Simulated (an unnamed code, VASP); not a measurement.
**Two plane-wave programs on CdS**

```
Cd S
1.0
     4.26117    0.00000    0.00000
    -2.13058    3.69028    0.00000
     0.00000    0.00000    5.80417
Cd S
1 1
Direct
  0.00000 0.00000 0.44269
  0.66667 0.33333 0.43431
```

Alike in both runs: functional PBEsol; k mesh 5 × 5 × 4; occupations fermi-dirac, width 0.05 eV; non-collinear spin, spin-orbit coupling.

|  | VASP | unnamed code |
| --- | --- | --- |
| version | VASP 6.6.1 | unnamed code |
| potentials or method | VASP PAW PBE potentials, release 64 (Cd_sv_GW, S) | unnamed-code PAW |
| plane-wave cutoff (eV) | 630 | 420 |
| valence electrons in the cell | 26 | 26 |
| task | single point | band structure |

VASP gave:

```
pressure (GPa)                                                : -1.5
traceless stress, the component that is largest in VASP (GPa) : 1.48
rms of the force components (eV/Å)                            : 0.009
```

**Question.** Estimate the unnamed code's values.

**Answer.** Pressure (GPa): -1.5; traceless stress, the component that is largest in VASP (GPa): 1.52; rms of the force components (eV/Å): 0.010.

VASP's potentials were made for PBE, not for PBEsol. Atom by atom the forces differ by 0.001 eV/Å (rms over components). The functional is the same, so the differences come from potentials, cutoffs and numerics.

How long it took:

|  | VASP | unnamed code |
| --- | --- | --- |
| wall time | not given | 37 s |
| run on | 1 core | 2 threads |
| processor | AMD EPYC 7R43 (Zen 3) | Arm Neoverse V1 |
| launch command | `mpirun -np 1 vasp_ncl > vasp.out` | `dft run input.yaml --threads 2 --pin off --max-ram 5632MiB --backend cpu --events-out ev --progress --plain --runs-dir out` |

Each run was timed once on a host shared with other jobs, which can slow it. A time includes anything else that the run computed. The unnamed code was a development build. These times show the scale of the cost.
